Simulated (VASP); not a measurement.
The system is TlB.

```
Tl B
1.0
     0.00000    2.62356    2.62356
     2.62356    0.00000    2.62356
     2.62356    2.62356    0.00000
Tl B
1 1
Direct
  0.00000 0.00000 0.00000
  0.50000 0.50000 0.50000
```

```yaml
Program: VASP 6.6.1
Task: relaxation of cell and atoms
Functional: PBE
Potentials_or_basis: VASP PAW PBE potentials, release 64 (Tl_d, B)
Cutoff: 600 eV
k_mesh: 18 × 18 × 18
Occupations: gaussian, width 0.1 eV
Spin: no spin polarisation
```

At the start: pressure -2.1 GPa; volume 18.06 Å³/atom.

Task: How do energy, volume and symmetry change on relaxing?

Result: Over 3 steps the energy falls by 4.3 meV/atom and the volume is 17.41 Å³/atom (-3.6 %); space group Fm-3m (No. 225, to 0.1 Å) before and after.

The path:
| step | energy change (eV) | largest force (eV/Å) | pressure (GPa) | volume (Å³) |
| --- | --- | --- | --- | --- |
| 1 | 0.0000 | 0.0000 | -2.06 | 36.12 |
| 2 | -0.0085 | 0.0000 | -0.16 | 34.92 |
| 3 | -0.0085 | 0.0000 | 0.09 | 34.82 |

Final structure:
```
Tl B
1.0
     0.00000    2.59185    2.59185
     2.59185    0.00000    2.59185
     2.59185    2.59185    0.00000
Tl B
1 1
Direct
  0.00000 0.00000 0.00000
  0.50000 0.50000 0.50000
```

Run time: the PBE cell relaxation behind this (2 atoms in its input) took 1.9 min of wall time on one MPI rank of Intel Xeon Platinum 8488C (Sapphire Rapids). The command was `mpirun -np 1 vasp_std > vasp.out`. The host was shared, so the time is rough.
